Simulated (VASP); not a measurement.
# BaZrO3 (Pm-3m) in VASP: notebook

The runs below take BaZrO3 through single point, with LDA.

All numbers are computed with VASP 6.6.1; they aren't measurements. Logs are shortened: lines on timing, memory, paths and dates and some standing lists are left out, and cuts for length are marked.

## (1) The cell of the first run

The structure is cubic, space group Pm-3m (No. 221). Conventional cell: a = 4.148 Å, b = 4.148 Å, c = 4.148 Å, α = 90.00°, β = 90.00°, γ = 90.00°. Within 3.9 Å of Ba (site symmetry m-3m) lie 12 O at 2.93 Å and 8 Zr at 3.59 Å. Within 2.7 Å of Zr (site symmetry m-3m) lie 6 O at 2.07 Å. Within 2.7 Å of O (site symmetry 4/mmm) lie 2 Zr at 2.07 Å.

## (2) Single point, LDA

INCAR reads:

```
SYSTEM = BaZrO3
ALGO = Normal
EDIFF = 1E-6
ENCUT = 600
GGA_COMPAT = .FALSE.
ISIF = 2
ISMEAR = 0
LASPH = .TRUE.
LCHARG = .FALSE.
LREAL = .FALSE.
LWAVE = .FALSE.
NBANDS = 28
NELM = 120
PREC = Accurate
SIGMA = 0.02
```

KPOINTS reads:

```
k-points
0
G
  6 6 6
  0 0 0
```

POSCAR reads:

```
BaZrO3
1.0
    4.1475222545      0.0000000000      0.0000000000
    0.0000000000      4.1475222545      0.0000000000
    0.0000000000      0.0000000000      4.1475222545
Ba Zr O
1 1 3
Direct
    0.0000000000      0.0000000000      0.0000000000
    0.5000000000      0.5000000000      0.5000000000
    0.5000000000      0.5000000000      0.0000000000
    0.0000000000      0.5000000000      0.5000000000
    0.5000000000      0.0000000000      0.5000000000
```

Potentials or basis: VASP PAW LDA potentials, release 64 (Ba_sv, Zr_sv, O).

Launch:

```
$ cat potpaw_LDA.64/Ba_sv/POTCAR potpaw_LDA.64/Zr_sv/POTCAR potpaw_LDA.64/O/POTCAR > POTCAR
$ mpirun -np 1 vasp_std > vasp.out
```

OUTCAR:

```text
SYSTEM = BaZrO3
   EDIFF = 1E-6
   ENCUT = 600
   ISIF = 2
   ISMEAR = 0
   LASPH = .TRUE.
   LREAL = .FALSE.
   NELM = 120
   PREC = Accurate

 ion  position               nearest neighbor table
   1  0.000  0.000  0.000-   3 2.93   4 2.93   5 2.93   4 2.93   5 2.93   3 2.93   4 2.93   4 2.93
                             3 2.93   5 2.93   5 2.93   3 2.93   2 3.59   2 3.59   2 3.59   2 3.59
   2  0.500  0.500  0.500-   3 2.07   4 2.07   5 2.07   3 2.07   5 2.07   4 2.07   1 3.59   1 3.59
                             1 3.59   1 3.59   1 3.59   1 3.59   1 3.59   1 3.59
   3  0.500  0.500  0.000-   2 2.07   2 2.07   1 2.93   1 2.93   1 2.93   1 2.93
   4  0.000  0.500  0.500-   2 2.07   2 2.07   1 2.93   1 2.93   1 2.93   1 2.93
   5  0.500  0.000  0.500-   2 2.07   2 2.07   1 2.93   1 2.93   1 2.93   1 2.93

  LATTYP: Found a simple cubic cell.
 ALAT       =     4.1475222545

  Lattice vectors:

 A1 = (   4.1475222545,   0.0000000000,   0.0000000000)
 A2 = (   0.0000000000,   4.1475222545,   0.0000000000)
 A3 = (   0.0000000000,   0.0000000000,   4.1475222545)

Analysis of symmetry for initial positions (statically):
=====================================================================
 Subroutine PRICEL returns:
 Original cell was already a primitive cell.

 Routine SETGRP: Setting up the symmetry group for a
 simple cubic supercell.

 Subroutine GETGRP returns: Found 48 space group operations
 (whereof 48 operations were pure point group operations)
 out of a pool of 48 trial point group operations.

The static configuration has the point symmetry O_h .

Analysis of symmetry for dynamics (positions and initial velocities):
=====================================================================
 Subroutine PRICEL returns:
 Original cell was already a primitive cell.

 Routine SETGRP: Setting up the symmetry group for a
 simple cubic supercell.

 Subroutine GETGRP returns: Found 48 space group operations
 (whereof 48 operations were pure point group operations)
 out of a pool of 48 trial point group operations.

The dynamic configuration has the point symmetry O_h .

 Subroutine INISYM returns: Found 48 space group operations
 (whereof 48 operations are pure point group operations),
 and found     1 'primitive' translations

----------------------------------------------------------------------------------------

                                     Primitive cell
[... 92 lines left out ...]
   EDIFF  = 0.1E-05   stopping-criterion for ELM
   LREAL  =      F    real-space projection
   EDIFFG = 0.1E-04   stopping-criterion for IOM
   NSW    =      0    number of steps for IOM
   IBRION =     -1    ionic relax: 0-MD 1-quasi-New 2-CG
   NFREE  =      0    steps in history (QN), initial steepest desc. (CG)
   ISIF   =      2    stress and relaxation
   ISYM   =      2    0-nonsym 1-usesym 2-fastsym
   POTIM  = 0.5000    time-step for ionic-motion
   TEBEG  =    0.0;   TEEND  =   0.0 temperature during run
   PSTRESS=    0.0 pullay stress
   NELECT =      40.0000    total number of electrons
   NUPDOWN=      -1.0000    fix difference up-down
   EMIN   =  10.00;   EMAX   =-10.00  energy-range for DOS
   EFERMI =   0.00;   METHOD = LEGACY
   ISMEAR =     0;   SIGMA  =   0.02  broadening in eV -4-tet -1-fermi 0-gaus
   EFERMI_NEDOS =   21; number of points for ismear=-14 and -15
   IALGO  =     38    algorithm
   IMIX   =      4    mixing-type and parameters
     AMIX     =   0.40;   BMIX     =  1.00
     AMIX_MAG =   1.60;   BMIX_MAG =  1.00
  volume/ion in A,a.u.               =      14.27        96.29
  Fermi-wavevector in a.u.,A,eV,Ry     =   1.349914  2.550968 24.793459  1.822268
  Thomas-Fermi vector in A             =   2.477462
   LORBIT       =      0    0 simple, 1 ext, 2 COOP (PROOUT), +10 PAW based schemes
   GGA     = CA    functional components
   LHFCALC =     F    Hartree Fock is set to
   AEXX    =    0.0000 exact exchange contribution
   IVDW    =     0    specifies the selected vdW correction
   LEPSILON=     F    determine dielectric tensor
   LRPA    =     F    only Hartree local field effects (RPA)
 non-spin polarized calculation
 Gauss-broadening in eV      SIGMA  =   0.02
  energy-cutoff  :      600.00
  volume of cell :       71.35
 maximum number of plane-waves:      2408
 NGX is ok and might be reduce to    36
   NGX = 17   NGY = 17   NGZ = 17

 number of electron      39.9999990 magnetization

 Free energy of the ion-electron system (eV)
  ---------------------------------------------------
  ext. energy  EPLUGINS =         0.00000000
  ---------------------------------------------------
  free energy    TOTEN  =       -45.74521547 eV

  energy without entropy =      -45.74521547  energy(sigma->0) =      -45.74521547

 E-fermi :   3.9597     XC(G=0): -11.3936

 val. band max:        3.7009465976   @ k =   0.5000   0.5000   0.5000
 cond. band min:       6.8341850150   @ k =   0.0000   0.0000   0.0000
 fundamental gap:      3.1332384174
 Fermi energy:         3.9596890583

 k-point     1 :       0.0000    0.0000    0.0000
  band No.  band energies     occupation
      1     -42.7663      2.00000
      2     -21.3418      2.00000
      3     -21.1511      2.00000
      4     -21.1511      2.00000
      5     -21.1511      2.00000
      6     -12.4086      2.00000
[... 609 lines left out ...]
     27      13.0854      0.00000
     28      13.0854      0.00000

------------------------ aborting loop because EDIFF is reached ----------------------------------------

  FORCE on cell =-STRESS in cart. coord.  units (eV):
  Direction    XX          YY          ZZ          XY          YZ          ZX
  --------------------------------------------------------------------------------------
  -------------------------------------------------------------------------------------
  Total        0.5908218      0.5908218      0.5908218     -0.0000000     -0.0000000      0.0000000
  in kB       13.2678615     13.2678615     13.2678615     -0.0000000     -0.0000000      0.0000000
  external PRESSURE =      13.2678615 kB  Pullay stress =       0.0000000 kB

 VOLUME and BASIS-vectors are now :
 -----------------------------------------------------------------------------
  energy-cutoff  :      600.00
  volume of cell :       71.35
      direct lattice vectors                 reciprocal lattice vectors
     4.147522255  0.000000000  0.000000000     0.241107808  0.000000000  0.000000000
     0.000000000  4.147522255  0.000000000     0.000000000  0.241107808  0.000000000
     0.000000000  0.000000000  4.147522255     0.000000000  0.000000000  0.241107808

 POSITION                                       TOTAL-FORCE (eV/Angst)
 -----------------------------------------------------------------------------------
      0.00000      0.00000      0.00000         0.000000      0.000000      0.000000
      2.07376      2.07376      2.07376         0.000000      0.000000      0.000000
      2.07376      2.07376      0.00000         0.000000      0.000000      0.000000
      0.00000      2.07376      2.07376         0.000000      0.000000      0.000000
      2.07376      0.00000      2.07376         0.000000      0.000000      0.000000
 -----------------------------------------------------------------------------------
    total drift:                                0.000000      0.000000      0.000000

  FREE ENERGIE OF THE ION-ELECTRON SYSTEM (eV)
  ---------------------------------------------------
  free  energy   TOTEN  =       -45.7452154718 eV

  energy  without entropy=      -45.7452154718  energy(sigma->0) =      -45.74521547
```

OSZICAR:

```text
N       E                     dE             d eps       ncg     rms          rms(c)
DAV:   1     0.326435536516E+03    0.32644E+03   -0.23868E+04  1120   0.158E+03
DAV:   2    -0.312200455027E+02   -0.35766E+03   -0.34740E+03  1380   0.370E+02
DAV:   3    -0.523965563769E+02   -0.21177E+02   -0.21085E+02  1728   0.854E+01
DAV:   4    -0.530472716244E+02   -0.65072E+00   -0.64980E+00  1620   0.113E+01
DAV:   5    -0.530556324618E+02   -0.83608E-02   -0.83594E-02  1532   0.113E+00    0.311E+01
DAV:   6    -0.459886383156E+02    0.70670E+01   -0.36157E+01  1320   0.379E+01    0.142E+01
DAV:   7    -0.458098654941E+02    0.17877E+00   -0.27513E+00  1516   0.923E+00    0.860E+00
DAV:   8    -0.457505862251E+02    0.59279E-01   -0.33417E-01  1360   0.400E+00    0.688E-01
DAV:   9    -0.457457202749E+02    0.48660E-02   -0.52145E-02  1544   0.127E+00    0.512E-01
DAV:  10    -0.457455626163E+02    0.15766E-03   -0.13227E-02  1480   0.915E-01    0.238E-01
DAV:  11    -0.457452193933E+02    0.34322E-03   -0.21309E-03  1388   0.384E-01    0.335E-02
DAV:  12    -0.457452179111E+02    0.14822E-05   -0.12437E-04  1440   0.765E-02    0.344E-02
DAV:  13    -0.457452154898E+02    0.24213E-05   -0.11411E-05  1428   0.242E-02    0.328E-03
DAV:  14    -0.457452154718E+02    0.17961E-07   -0.68643E-07   772   0.668E-03
   1 F= -.45745215E+02 E0= -.45745215E+02  d E =-.321817E-76
```

It took 52 s on 1 thread of Intel Xeon Platinum 8488C (Sapphire Rapids), shared host; peak memory 0.2 GiB.

Results:

| Item | Value |
| --- | --- |
| Free energy | -45.7452 eV |
| Pressure | 1.3 GPa |
| Band gap on the k mesh | 3.13 eV (least direct gap 3.31 eV) |

Levels at points of the mesh, in eV from the valence-band top:
```
           k point  band 16  band 17  band 18  band 19  band 20  band 21  band 22  band 23  band 24  band 25
(0.00, 0.00, 0.00)    -1.05    -1.05    -0.18    -0.18    -0.18     3.13     3.13     3.13     4.55     4.55
(0.50, 0.00, 0.00)    -1.82    -1.81    -1.81    -0.40    -0.40     3.62     5.86     5.86     6.45     6.74
(0.50, 0.50, 0.00)    -2.56    -0.93    -0.93    -0.70    -0.08     5.83     5.83     6.57     6.66     7.88
(0.50, 0.50, 0.50)    -2.57    -2.57     0.00     0.00     0.00     6.04     6.04     6.04     7.25     7.25
```

Caveat: spin-orbit coupling is left out, which moves the levels of the heavy elements. A k mesh can miss the band edges.

## (3) Single point, LDA

INCAR reads:

```
SYSTEM = BaZrO3
PREC = Accurate ; ENCUT = 600
EDIFF = 1E-6 ; ISMEAR = 0
SIGMA = 0.02 ; LREAL = .FALSE.
LASPH = .TRUE. ; NELM = 120
ALGO = Normal ; ISIF = 2
LWAVE = .FALSE. ; LCHARG = .TRUE.
GGA = CA ; LELF = .TRUE.
LVHAR = .TRUE. ; NBANDS = 28
GGA_COMPAT = .FALSE.
```

KPOINTS reads:

```
regular mesh
0
G
  6 6 6
  0 0 0
```

POSCAR is that of step 2.

Potentials or basis: VASP PAW LDA potentials, release 64 (Ba_sv, Zr_sv, O).

Launch:

```
$ cat potpaw_LDA.64/Ba_sv/POTCAR potpaw_LDA.64/Zr_sv/POTCAR potpaw_LDA.64/O/POTCAR > POTCAR
$ mpirun -np 1 vasp_std > vasp.out
```

OUTCAR:

```text
SYSTEM = BaZrO3
   PREC = Accurate
   ENCUT = 600
   EDIFF = 1E-6
   ISMEAR = 0
   LREAL = .FALSE.
   LASPH = .TRUE.
   NELM = 120
   ISIF = 2
   GGA = CA

 ion  position               nearest neighbor table
   1  0.000  0.000  0.000-   3 2.93   4 2.93   5 2.93   4 2.93   5 2.93   3 2.93   4 2.93   4 2.93
                             3 2.93   5 2.93   5 2.93   3 2.93   2 3.59   2 3.59   2 3.59   2 3.59
   2  0.500  0.500  0.500-   3 2.07   4 2.07   5 2.07   3 2.07   5 2.07   4 2.07   1 3.59   1 3.59
                             1 3.59   1 3.59   1 3.59   1 3.59   1 3.59   1 3.59
   3  0.500  0.500  0.000-   2 2.07   2 2.07   1 2.93   1 2.93   1 2.93   1 2.93
   4  0.000  0.500  0.500-   2 2.07   2 2.07   1 2.93   1 2.93   1 2.93   1 2.93
   5  0.500  0.000  0.500-   2 2.07   2 2.07   1 2.93   1 2.93   1 2.93   1 2.93

  LATTYP: Found a simple cubic cell.
 ALAT       =     4.1475222545

  Lattice vectors:

 A1 = (   4.1475222545,   0.0000000000,   0.0000000000)
 A2 = (   0.0000000000,   4.1475222545,   0.0000000000)
 A3 = (   0.0000000000,   0.0000000000,   4.1475222545)

Analysis of symmetry for initial positions (statically):
=====================================================================
[... 177 lines left out ...]
 cond. band min:       6.8341850150   @ k =   0.0000   0.0000   0.0000
 fundamental gap:      3.1332384174
 Fermi energy:         3.9596890583

 k-point     1 :       0.0000    0.0000    0.0000
  band No.  band energies     occupation
      1     -42.7663      2.00000
      2     -21.3418      2.00000
      3     -21.1511      2.00000
      4     -21.1511      2.00000
      5     -21.1511      2.00000
      6     -12.4086      2.00000
[... 609 lines left out ...]
     27      13.0854      0.00000
     28      13.0854      0.00000

------------------------ aborting loop because EDIFF is reached ----------------------------------------

  FORCE on cell =-STRESS in cart. coord.  units (eV):
  Direction    XX          YY          ZZ          XY          YZ          ZX
  --------------------------------------------------------------------------------------
  -------------------------------------------------------------------------------------
  Total        0.5908218      0.5908218      0.5908218     -0.0000000     -0.0000000      0.0000000
  in kB       13.2678615     13.2678615     13.2678615     -0.0000000     -0.0000000      0.0000000
  external PRESSURE =      13.2678615 kB  Pullay stress =       0.0000000 kB

 VOLUME and BASIS-vectors are now :
 -----------------------------------------------------------------------------
  energy-cutoff  :      600.00
  volume of cell :       71.35
      direct lattice vectors                 reciprocal lattice vectors
     4.147522255  0.000000000  0.000000000     0.241107808  0.000000000  0.000000000
     0.000000000  4.147522255  0.000000000     0.000000000  0.241107808  0.000000000
     0.000000000  0.000000000  4.147522255     0.000000000  0.000000000  0.241107808

 POSITION                                       TOTAL-FORCE (eV/Angst)
 -----------------------------------------------------------------------------------
      0.00000      0.00000      0.00000         0.000000      0.000000      0.000000
      2.07376      2.07376      2.07376         0.000000      0.000000      0.000000
      2.07376      2.07376      0.00000         0.000000      0.000000      0.000000
      0.00000      2.07376      2.07376         0.000000      0.000000      0.000000
      2.07376      0.00000      2.07376         0.000000      0.000000      0.000000
 -----------------------------------------------------------------------------------
    total drift:                                0.000000      0.000000      0.000000

  FREE ENERGIE OF THE ION-ELECTRON SYSTEM (eV)
  ---------------------------------------------------
  free  energy   TOTEN  =       -45.7452154718 eV

  energy  without entropy=      -45.7452154718  energy(sigma->0) =      -45.74521547
```

OSZICAR:

```text
N       E                     dE             d eps       ncg     rms          rms(c)
DAV:   1     0.326435536516E+03    0.32644E+03   -0.23868E+04  1120   0.158E+03
DAV:   2    -0.312200455027E+02   -0.35766E+03   -0.34740E+03  1380   0.370E+02
DAV:   3    -0.523965563769E+02   -0.21177E+02   -0.21085E+02  1728   0.854E+01
DAV:   4    -0.530472716244E+02   -0.65072E+00   -0.64980E+00  1620   0.113E+01
DAV:   5    -0.530556324618E+02   -0.83608E-02   -0.83594E-02  1532   0.113E+00    0.311E+01
DAV:   6    -0.459886383156E+02    0.70670E+01   -0.36157E+01  1320   0.379E+01    0.142E+01
DAV:   7    -0.458098654941E+02    0.17877E+00   -0.27513E+00  1516   0.923E+00    0.860E+00
DAV:   8    -0.457505862251E+02    0.59279E-01   -0.33417E-01  1360   0.400E+00    0.688E-01
DAV:   9    -0.457457202749E+02    0.48660E-02   -0.52145E-02  1544   0.127E+00    0.512E-01
DAV:  10    -0.457455626163E+02    0.15766E-03   -0.13227E-02  1480   0.915E-01    0.238E-01
DAV:  11    -0.457452193933E+02    0.34322E-03   -0.21309E-03  1388   0.384E-01    0.335E-02
DAV:  12    -0.457452179111E+02    0.14822E-05   -0.12437E-04  1440   0.765E-02    0.344E-02
DAV:  13    -0.457452154898E+02    0.24213E-05   -0.11411E-05  1428   0.242E-02    0.328E-03
DAV:  14    -0.457452154718E+02    0.17961E-07   -0.68643E-07   772   0.668E-03
   1 F= -.45745215E+02 E0= -.45745215E+02  d E =-.321817E-76
```

It took 43 s on 1 thread of Intel Xeon Platinum 8488C (Sapphire Rapids), shared host; peak memory 0.2 GiB.

What came out:

| Quantity | Value |
| --- | --- |
| Free energy | -45.7452 eV |
| Pressure | 1.3 GPa |
| Band gap on the k mesh | 3.13 eV (least direct gap 3.31 eV) |

Levels at points of the mesh, in eV from the valence-band top:
| k point | band 16 | band 17 | band 18 | band 19 | band 20 | band 21 | band 22 | band 23 | band 24 | band 25 |
| --- | --- | --- | --- | --- | --- | --- | --- | --- | --- | --- |
| (0.00, 0.00, 0.00) | -1.05 | -1.05 | -0.18 | -0.18 | -0.18 | 3.13 | 3.13 | 3.13 | 4.55 | 4.55 |
| (0.50, 0.00, 0.00) | -1.82 | -1.81 | -1.81 | -0.40 | -0.40 | 3.62 | 5.86 | 5.86 | 6.45 | 6.74 |
| (0.50, 0.50, 0.00) | -2.56 | -0.93 | -0.93 | -0.70 | -0.08 | 5.83 | 5.83 | 6.57 | 6.66 | 7.88 |
| (0.50, 0.50, 0.50) | -2.57 | -2.57 | 0.00 | 0.00 | 0.00 | 6.04 | 6.04 | 6.04 | 7.25 | 7.25 |

Caveat: spin-orbit coupling is left out, which moves the levels of the heavy elements. A k mesh can miss the band edges.
